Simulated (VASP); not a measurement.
# Be2C (Fm-3m) in VASP: notebook

Aim: see how the results for Be2C move with the level of theory and the settings. Levels: PBE, PBE+D3(BJ). Tasks: single point, molecular dynamics.

Program: VASP 6.6.1. These are calculated values, not measurements. Logs are shortened: lines on timing, memory, paths and dates and some standing lists are left out, and cuts for length are marked.

## 1. The cell of the first run

It takes space group Fm-3m (No. 225, cubic). Conventional cell: a = 3.871 Å, b = 3.871 Å, c = 3.871 Å, α = 90.00°, β = 90.00°, γ = 90.00°. Within 2.2 Å of Be (site symmetry -43m) lie 4 C at 1.68 Å and 6 Be at 1.94 Å. C (site symmetry m-3m) has 8 Be at 1.68 Å within 2.2 Å.

## 2. Single point, PBE

Contents of INCAR:

```
SYSTEM = Be2C
PREC = Accurate ; ENCUT = 600
EDIFF = 1E-6 ; ISMEAR = -1
SIGMA = 0.1 ; LREAL = .FALSE.
LASPH = .TRUE. ; NELM = 120
ALGO = Normal ; ISIF = 2
LWAVE = .FALSE. ; LCHARG = .FALSE.
GGA = PE ; NBANDS = 11
GGA_COMPAT = .FALSE.
```

Contents of KPOINTS:

```
regular mesh
0
G
  2 2 2
  0 0 0
```

Contents of POSCAR:

```
Be2C
1.0
    0.0000000000      1.9352934378      1.9352934378
    1.9352934378      0.0000000000      1.9352934378
    1.9352934378      1.9352934378      0.0000000000
Be C
2 1
Direct
    0.7500000000      0.7500000000      0.7500000000
    0.2500000000      0.2500000000      0.2500000000
    0.0000000000      0.0000000000      0.0000000000
```

Potentials or basis: VASP PAW PBE potentials, release 64 (Be, C).

Command:

```bash
$ cat potpaw_PBE.64/Be/POTCAR potpaw_PBE.64/C/POTCAR > POTCAR
$ mpirun -np 1 vasp_std > vasp.out
```

OUTCAR:

```text
SYSTEM = Be2C
   PREC = Accurate
   ENCUT = 600
   EDIFF = 1E-6
   ISMEAR = -1
   LREAL = .FALSE.
   LASPH = .TRUE.
   NELM = 120
   ISIF = 2
   GGA = PE

 ion  position               nearest neighbor table
   1  0.750  0.750  0.750-   3 1.68   3 1.68   3 1.68   3 1.68   2 1.94   2 1.94   2 1.94   2 1.94
                             2 1.94   2 1.94
   2  0.250  0.250  0.250-   3 1.68   3 1.68   3 1.68   3 1.68   1 1.94   1 1.94   1 1.94   1 1.94
                             1 1.94   1 1.94
   3  0.000  0.000  0.000-   1 1.68   1 1.68   1 1.68   1 1.68   2 1.68   2 1.68   2 1.68   2 1.68

  LATTYP: Found a face centered cubic cell.
 ALAT       =     3.8705868756

  Lattice vectors:

 A1 = (   0.0000000000,   1.9352934378,   1.9352934378)
 A2 = (   1.9352934378,   0.0000000000,   1.9352934378)
 A3 = (   1.9352934378,   1.9352934378,   0.0000000000)

Analysis of symmetry for initial positions (statically):
=====================================================================
 Subroutine PRICEL returns:
 Original cell was already a primitive cell.

 Routine SETGRP: Setting up the symmetry group for a
 face centered cubic supercell.

 Subroutine GETGRP returns: Found 48 space group operations
 (whereof 48 operations were pure point group operations)
 out of a pool of 48 trial point group operations.

The static configuration has the point symmetry O_h .

Analysis of symmetry for dynamics (positions and initial velocities):
=====================================================================
 Subroutine PRICEL returns:
 Original cell was already a primitive cell.

 Routine SETGRP: Setting up the symmetry group for a
 face centered cubic supercell.

 Subroutine GETGRP returns: Found 48 space group operations
 (whereof 48 operations were pure point group operations)
 out of a pool of 48 trial point group operations.

The dynamic configuration has the point symmetry O_h .

 Subroutine INISYM returns: Found 48 space group operations
 (whereof 48 operations are pure point group operations),
 and found     1 'primitive' translations

----------------------------------------------------------------------------------------

                                     Primitive cell

  volume of cell :      14.4967

  direct lattice vectors                    reciprocal lattice vectors
     0.000000000  1.935293438  1.935293438    -0.258358753  0.258358753  0.258358753
     1.935293438  0.000000000  1.935293438     0.258358753 -0.258358753  0.258358753
     1.935293438  1.935293438  0.000000000     0.258358753  0.258358753 -0.258358753

  length of vectors
     2.736918227  2.736918227  2.736918227     0.447490487  0.447490487  0.447490487

  position of ions in fractional coordinates (direct lattice)
     0.750000000  0.750000000  0.750000000
     0.250000000  0.250000000  0.250000000
     0.000000000  0.000000000  0.000000000

  ion indices of the primitive-cell ions
   primitive index   ion index
                 1           1
                 2           2
                 3           3

----------------------------------------------------------------------------------------

 KPOINTS: regular mesh

Automatic generation of k-mesh.
 Grid dimensions read from file:
 generate k-points for:    2    2    2

 Generating k-lattice:

  Cartesian coordinates                     Fractional coordinates (reciprocal lattice)
    -0.129179377  0.129179377  0.129179377     0.500000000  0.000000000  0.000000000
     0.129179377 -0.129179377  0.129179377     0.000000000  0.500000000  0.000000000
     0.129179377  0.129179377 -0.129179377     0.000000000  0.000000000  0.500000000

  Length of vectors
     0.223745244  0.223745244  0.223745244

  Shift w.r.t. Gamma in fractional coordinates (k-lattice)
     0.000000000  0.000000000  0.000000000

 Subroutine IBZKPT returns following result:
 ===========================================

 Found      3 irreducible k-points:

 Following reciprocal coordinates:
            Coordinates               Weight
  0.000000  0.000000  0.000000      1.000000
  0.500000  0.000000  0.000000      4.000000
  0.500000  0.500000  0.000000      3.000000
   k-points           NKPTS =      3   k-points in BZ     NKDIM =      3   number of bands    NBANDS=     11
   number of dos      NEDOS =    301   number of ions     NIONS =      3
   total plane-waves  NPLWV =  13824
   dimension x,y,z NGX =    24 NGY =   24 NGZ =   24
   dimension x,y,z NGXF=    48 NGYF=   48 NGZF=   48
   ions per type =               2   1
   NGX,Y,Z   is equivalent  to a cutoff of  14.58, 14.58, 14.58 a.u.
   NGXF,Y,Z  is equivalent  to a cutoff of  29.16, 29.16, 29.16 a.u.
 SYSTEM =  Be2C
   PREC   = accura    normal or accurate (medium, high low for compatibility)
   ISTART =      0    job   : 0-new  1-cont  2-samecut
   ICHARG =      2    charge: 1-file 2-atom 10-const
   ISPIN  =      1    spin polarized calculation?
   LNONCOLLINEAR =      F non collinear calculations
   LSORBIT =      F    spin-orbit coupling
   LASPH  =      T    aspherical Exc in radial PAW
   ENCUT  =  600.0 eV  44.10 Ry    6.64 a.u.   5.47  5.47  5.47*2*pi/ulx,y,z
   NELM   =    120;   NELMIN=  2; NELMDL= -5     # of ELM steps
   EDIFF  = 0.1E-05   stopping-criterion for ELM
   LREAL  =      F    real-space projection
   EDIFFG = 0.1E-04   stopping-criterion for IOM
   NSW    =      0    number of steps for IOM
   IBRION =     -1    ionic relax: 0-MD 1-quasi-New 2-CG
   NFREE  =      0    steps in history (QN), initial steepest desc. (CG)
   ISIF   =      2    stress and relaxation
   ISYM   =      2    0-nonsym 1-usesym 2-fastsym
   POTIM  = 0.5000    time-step for ionic-motion
   TEBEG  =    0.0;   TEEND  =   0.0 temperature during run
   PSTRESS=    0.0 pullay stress
   NELECT =       8.0000    total number of electrons
   NUPDOWN=      -1.0000    fix difference up-down
   EMIN   =  10.00;   EMAX   =-10.00  energy-range for DOS
   EFERMI =   0.00;   METHOD = LEGACY
   ISMEAR =    -1;   SIGMA  =   0.10  broadening in eV -4-tet -1-fermi 0-gaus
   EFERMI_NEDOS =   21; number of points for ismear=-14 and -15
   IALGO  =     38    algorithm
   IMIX   =      4    mixing-type and parameters
     AMIX     =   0.40;   BMIX     =  1.00
     AMIX_MAG =   1.60;   BMIX_MAG =  1.00
  volume/ion in A,a.u.               =       4.83        32.61
  Fermi-wavevector in a.u.,A,eV,Ry     =   1.342810  2.537544 24.533203  1.803140
  Thomas-Fermi vector in A             =   2.470934
   LORBIT       =      0    0 simple, 1 ext, 2 COOP (PROOUT), +10 PAW based schemes
   GGA     = PE    functional components
   LHFCALC =     F    Hartree Fock is set to
   AEXX    =    0.0000 exact exchange contribution
   IVDW    =     0    specifies the selected vdW correction
   LEPSILON=     F    determine dielectric tensor
   LRPA    =     F    only Hartree local field effects (RPA)
 non-spin polarized calculation
  energy-cutoff  :      600.00
  volume of cell :       14.50
 maximum number of plane-waves:       531
 NGX is ok and might be reduce to    24
   NGX = 11   NGY = 11   NGZ = 11

 number of electron       8.0000000 magnetization

 Free energy of the ion-electron system (eV)
  ---------------------------------------------------
  ext. energy  EPLUGINS =         0.00000000
  ---------------------------------------------------
  free energy    TOTEN  =       -12.58415986 eV

  energy without entropy =      -12.57135893  energy(sigma->0) =      -12.57775939

 E-fermi :  12.4717     XC(G=0): -12.7267

 val. band max:       12.0647852138   @ k =   0.0000   0.0000   0.0000
 cond. band min:      12.8785813981   @ k =   0.5000   0.5000   0.0000
 fundamental gap:      0.8137961842
 Fermi energy:        12.4716831622

 k-point     1 :       0.0000    0.0000    0.0000
  band No.  band energies     occupation
      1      -5.9490      2.00000
      2      12.0648      1.96639
      3      12.0648      1.96639
      4      12.0648      1.96638
      5      16.2078      0.00000
      6      16.2078      0.00000
      7      16.2078      0.00000
      8      22.6924      0.00000
      9      27.3607      0.00000
     10      27.3607      0.00000
     11      27.3607      0.00000

 k-point     2 :       0.5000    0.0000    0.0000
  band No.  band energies     occupation
      1      -2.1206      2.00000
      2       0.5481      2.00000
      3       9.4760      2.00000
      4       9.4760      2.00000
      5      17.0716      0.00000
      6      17.0716      0.00000
      7      22.8898      0.00000
      8      23.8561      0.00000
      9      30.1975      0.00000
     10      30.1975      0.00000
     11      35.5342      0.00000

 k-point     3 :       0.5000    0.5000    0.0000
  band No.  band energies     occupation
      1      -1.4686      2.00000
      2       3.6755      2.00000
      3       5.4408      2.00000
      4       5.4408      2.00000
      5      12.8786      0.03361
      6      19.8475      0.00000
      7      29.2184      0.00000
      8      29.2184      0.00000
      9      31.8100      0.00000
     10      31.8100      0.00000
     11      33.1745      0.00000

------------------------ aborting loop because EDIFF is reached ----------------------------------------

  FORCE on cell =-STRESS in cart. coord.  units (eV):
  Direction    XX          YY          ZZ          XY          YZ          ZX
  --------------------------------------------------------------------------------------
  -------------------------------------------------------------------------------------
  Total       13.1732218     13.1732218     13.1732218      0.0000000     -0.0000000      0.0000000
  in kB     1455.9019254   1455.9019254   1455.9019254      0.0000000     -0.0000000      0.0000000
  external PRESSURE =    1455.9019254 kB  Pullay stress =       0.0000000 kB

 VOLUME and BASIS-vectors are now :
 -----------------------------------------------------------------------------
  energy-cutoff  :      600.00
  volume of cell :       14.50
      direct lattice vectors                 reciprocal lattice vectors
     0.000000000  1.935293438  1.935293438    -0.258358753  0.258358753  0.258358753
     1.935293438  0.000000000  1.935293438     0.258358753 -0.258358753  0.258358753
     1.935293438  1.935293438  0.000000000     0.258358753  0.258358753 -0.258358753

 POSITION                                       TOTAL-FORCE (eV/Angst)
 -----------------------------------------------------------------------------------
      2.90294      2.90294      2.90294         0.000000      0.000000      0.000000
      0.96765      0.96765      0.96765        -0.000000     -0.000000     -0.000000
      0.00000      0.00000      0.00000         0.000000     -0.000000      0.000000
 -----------------------------------------------------------------------------------
    total drift:                               -0.000000     -0.000000     -0.000000

  FREE ENERGIE OF THE ION-ELECTRON SYSTEM (eV)
  ---------------------------------------------------
  free  energy   TOTEN  =       -12.5841598580 eV

  energy  without entropy=      -12.5713589258  energy(sigma->0) =      -12.57775939
```

Wall time 4.5 s (1 thread of Intel Xeon Platinum 8375C at 2.90GHz (Ice Lake), shared host); peak memory 0.12 GiB.

Results:

```yaml
Free_energy: -12.5842 eV
Pressure: 145.6 GPa
Band_gap_on_the_k_mesh: 0.81 eV, indirect (least direct gap 4.14 eV)
```

Levels at points of the mesh, in eV from the valence-band top:
| k point | band 2 | band 3 | band 4 | band 5 | band 6 | band 7 |
| --- | --- | --- | --- | --- | --- | --- |
| (0.00, 0.00, 0.00) | 0.00 | 0.00 | 0.00 | 4.14 | 4.14 | 4.14 |
| (0.50, 0.00, 0.00) | -11.52 | -2.59 | -2.59 | 5.01 | 5.01 | 10.83 |
| (0.50, 0.50, 0.00) | -8.39 | -6.62 | -6.62 | 0.81 | 7.78 | 17.15 |

Caveat: the k points lie up to 1.41 Å⁻¹ apart.

## 3. Single point, PBE

This run uses another cell than the first one, of 6.74 Å³/atom, 1.395 times its volume.

Contents of INCAR:

```
PREC = Accurate
ENCUT = 600
EDIFF = 1E-6
ISMEAR = 0
SIGMA = 0.1
LREAL = F
LASPH = T
NELM = 120
ALGO = Normal
ISIF = 2
LWAVE = F
LCHARG = T
GGA = PE
LELF = T
LVHAR = T
NBANDS = 11
GGA_COMPAT = F
```

Contents of KPOINTS:

```
Automatic mesh
0
Gamma
  3 3 3
```

Contents of POSCAR:

```
Be2C
1.0
    0.0000000000      2.1622559729      2.1622559729
    2.1622559729      0.0000000000      2.1622559729
    2.1622559729      2.1622559729      0.0000000000
Be C
2 1
Direct
    0.7500000000      0.7500000000      0.7500000000
    0.2500000000      0.2500000000      0.2500000000
    0.0000000000      0.0000000000      0.0000000000
```

Potentials or basis: VASP PAW PBE potentials, release 64 (Be, C).

Command:

```bash
$ cat potpaw_PBE.64/Be/POTCAR potpaw_PBE.64/C/POTCAR > POTCAR
$ mpirun -np 1 vasp_std > vasp.out
```

Wall time 5.4 s (1 thread of Intel Xeon Platinum 8375C at 2.90GHz (Ice Lake), shared host); peak memory 0.12 GiB.

It converged, with:

| Item | Value |
| --- | --- |
| Free energy | -17.0461 eV |
| Pressure | 1.9 GPa |
| Band gap on the k mesh | 2.37 eV, indirect (least direct gap 4.01 eV) |

Levels at points of the mesh, in eV from the valence-band top:
| k point | band 1 | band 2 | band 3 | band 4 | band 5 | band 6 | band 7 | band 8 |
| --- | --- | --- | --- | --- | --- | --- | --- | --- |
| (0.00, 0.00, 0.00) | -15.13 | 0.00 | 0.00 | 0.00 | 4.01 | 4.01 | 4.01 | 6.75 |

Caveat: the k points lie up to 0.84 Å⁻¹ apart. A k mesh can miss the band edges.

## 4. Single point, PBE

This run uses another cell than the first one, of 6.74 Å³/atom, 1.395 times its volume.

Contents of INCAR:

```
SYSTEM = Be2C
ALGO     = Normal         ! electronic algorithm
EDIFF    = 1E-6           ! SCF threshold, eV
ENCUT    = 600            ! plane-wave cutoff, eV
GGA      = PE             ! functional
GGA_COMPAT= .FALSE.      
ISIF     = 2              ! what is computed and relaxed
ISMEAR   = 0              ! smearing method
LASPH    = .TRUE.         ! aspherical terms in the spheres
LCHARG   = .FALSE.        ! write CHGCAR
LREAL    = .FALSE.        ! projectors in reciprocal space
LWAVE    = .FALSE.        ! write WAVECAR
NBANDS   = 11             ! bands
NELECT   = 7.75         
NELM     = 120            ! most SCF steps
PREC     = Accurate       ! precision mode
SIGMA    = 0.1            ! smearing width, eV
```

Contents of KPOINTS:

```
k-points
0
G
  4 4 4
  0 0 0
```

Contents of POSCAR:

```
Be2C
1.0
    0.0000000000      2.1622559729      2.1622559729
    2.1622559729      0.0000000000      2.1622559729
    2.1622559729      2.1622559729      0.0000000000
Be C
2 1
Direct
    1.4580000000      0.8900000000      1.6920000000
    0.9580000000      0.3900000000      1.1920000000
    0.7080000000      0.1400000000      0.9420000000
```

Command:

```bash
$ cat potpaw_PBE.64/Be/POTCAR potpaw_PBE.64/C/POTCAR > POTCAR
$ mpirun -np 1 vasp_std > vasp.out
```

Run time: 5.5 s. Hardware: 1 thread of Intel Xeon Platinum 8375C at 2.90GHz (Ice Lake), shared host; peak memory 0.13 GiB.

The run converged. Its results:

* Free energy: -19.1337 eV

Levels at points of the mesh, in eV from the Fermi level:
```tsv
k point	band 1	band 2	band 3	band 4	band 5	band 6	band 7	band 8
(0.00, 0.00, 0.00)	-13.85	1.09	1.09	1.09	5.46	5.46	5.46	8.02
(0.50, 0.00, 0.00)	-11.03	-7.47	-0.69	-0.69	6.35	6.35	8.28	11.11
(0.50, 0.50, 0.00)	-10.28	-5.56	-3.53	-3.53	2.50	7.07	14.46	14.46
```

Caveat: the k points lie up to 0.63 Å⁻¹ apart; the cell carries a net charge on a neutralising background, which shifts energy and pressure; the cell is charged against a uniform background, so pressure and absolute levels hang on convention.

## 5. Molecular dynamics, PBE+D3(BJ)

This run uses another cell than the first one, of 6.74 Å³/atom, 1.395 times its volume.

Contents of INCAR:

```
SYSTEM = Be2C
  PREC = Normal
  ENCUT = 440
  EDIFF = 1E-5
  ISMEAR = 0
  SIGMA = 0.1
  LREAL = .FALSE.
  LASPH = .TRUE.
  NELM = 120
  ALGO = Normal
  ISIF = 2
  LWAVE = .FALSE.
  LCHARG = .FALSE.
  GGA = PE
  IVDW = 12
  IBRION = 0
  NSW = 6
  POTIM = 2.0
  TEBEG = 100.0
  TEEND = 100.0
  ISYM = 0
  NELMIN = 4
  RANDOM_SEED = 6 0 0
  MDALGO = 2
  SMASS = 0
  GGA_COMPAT = .FALSE.
  MAXMIX = 40
```

Contents of KPOINTS:

```
Automatic mesh
0
Gamma
  3 4 1
  0.25 0.25 0.25
```

Contents of POSCAR:

```
Be2C
1.0
    0.0000000000      2.1622559729      2.1622559729
    2.1622559729      0.0000000000      2.1622559729
    2.1622559729      2.1622559729      0.0000000000
Be C
2 1
Direct
    0.7500000000      0.7500000000      0.7500000000
    0.2500000000      0.2500000000      0.2500000000
    0.0000000000      0.0000000000      0.0000000000
```

Command:

```bash
$ cat potpaw_PBE.64/Be/POTCAR potpaw_PBE.64/C/POTCAR > POTCAR
$ mpirun -np 1 vasp_std > vasp.out
```

Run time: 8 s. Hardware: 1 thread of Intel Xeon Platinum 8375C at 2.90GHz (Ice Lake), shared host; peak memory 0.13 GiB.

Results (log left out):

```yaml
Dispersion_energy_per_atom: -0.313 eV
```

The path:
| step | potential energy change (eV) | largest force (eV/Å) | pressure (GPa) | volume (Å³) | temperature (K) |
| --- | --- | --- | --- | --- | --- |
| 1 | 0.0000 | 0.0795 | -8.64 | 20.22 | 101 |
| 2 | 0.0006 | 0.1303 | -8.60 | 20.22 | 98 |
| 3 | 0.0043 | 0.2440 | -8.54 | 20.22 | 84 |
| 4 | 0.0101 | 0.3603 | -8.43 | 20.22 | 62 |
| 5 | 0.0166 | 0.4657 | -8.32 | 20.22 | 38 |
| 6 | 0.0223 | 0.5431 | -8.23 | 20.22 | 17 |

Caveat: the k points lie up to 2.52 Å⁻¹ apart; the cutoff is under 1.25 times the usual one of these potentials, so pressure, stress and relaxed cells hold a basis-set (Pulay) error.

## 6. Summary

```tsv
task	level	cell	k mesh	cutoff (eV)	smearing	gap on the mesh (eV)	pressure (GPa)
single point	PBE	a = 2.737 Å, angles 60.0°, 3 atoms	2 × 2 × 2	600	fermi-dirac 0.1 eV	0.81	145.6
single point	PBE	a = 3.058 Å, angles 60.0°, 3 atoms	3 × 3 × 3	600	gaussian 0.1 eV	2.37	1.9
molecular dynamics	PBE+D3(BJ)	a = 3.058 Å, angles 60.0°, 3 atoms	3 × 4 × 1, shifted	440	gaussian 0.1 eV	-	-
```

Alike in all rows: potentials or basis VASP PAW PBE potentials, release 64 (Be, C); no spin polarisation.

Caveats: all runs use coarse meshes; the cutoff is under 1.25 times the usual one of these potentials, so pressure, stress and relaxed cells hold a basis-set (Pulay) error (some runs).

Absolute energies hang on the potentials; compare differences alone.
